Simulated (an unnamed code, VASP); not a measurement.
Two plane-wave programs on Sr4Ir

```
CELL_PARAMETERS angstrom
0.00000 5.99229 0.00000
0.00000 0.00000 5.99229
11.98457 0.00000 0.00000
ATOMIC_POSITIONS crystal
Sr 0.50000 0.50000 0.50000
Sr 0.50000 0.50000 0.00000
Sr 0.00000 0.50000 0.25000
Sr 0.00000 0.50000 0.75000
Sr 0.50000 0.00000 0.25000
Sr 0.50000 0.00000 0.75000
Sr 0.00000 0.00000 0.00000
Sr 0.00000 0.00000 0.50000
Ir 0.50000 0.50000 0.25000
Ir 0.50000 0.50000 0.75000
```

Alike in both runs: task single point; functional PBE; k mesh 4 × 4 × 2; occupations gaussian, width 0.2 eV; no spin polarisation.

|  | VASP | unnamed code |
| --- | --- | --- |
| version | VASP 6.6.1 | unnamed code |
| potentials or method | VASP PAW PBE potentials, release 64 (Sr_sv, Ir) | scalar-relativistic, plane waves, PAW |
| plane-wave cutoff (eV) | 520 | 420 |
| valence electrons in the cell | 98 | 114 |

|  | VASP | unnamed code | unnamed code less VASP |
| --- | --- | --- | --- |
| gap on the k mesh at the Fermi level (eV) | none | none | - |
| pressure (GPa) | 0.1 | 0.0 | -0.09 |

A gap of «none» marks a metal or a gap that the smearing closes. VASP's potentials hold 98 valence electrons a cell and the unnamed code's 114, so a difference there can come from the potentials and not from the codes.

Spin-orbit coupling is off throughout.

How long it took:

- unnamed code: 22 s of wall time on 1 thread of an Arm Neoverse V2, started by `dft run input.yaml --threads 1 --pin off --max-ram 2048MiB --backend cpu --events-out ev --progress --plain --runs-dir out`.

Each time is that of a single run on a shared host, so it is rough. A time includes anything else that the run computed. The unnamed code was a development build. These times show the scale of the cost.
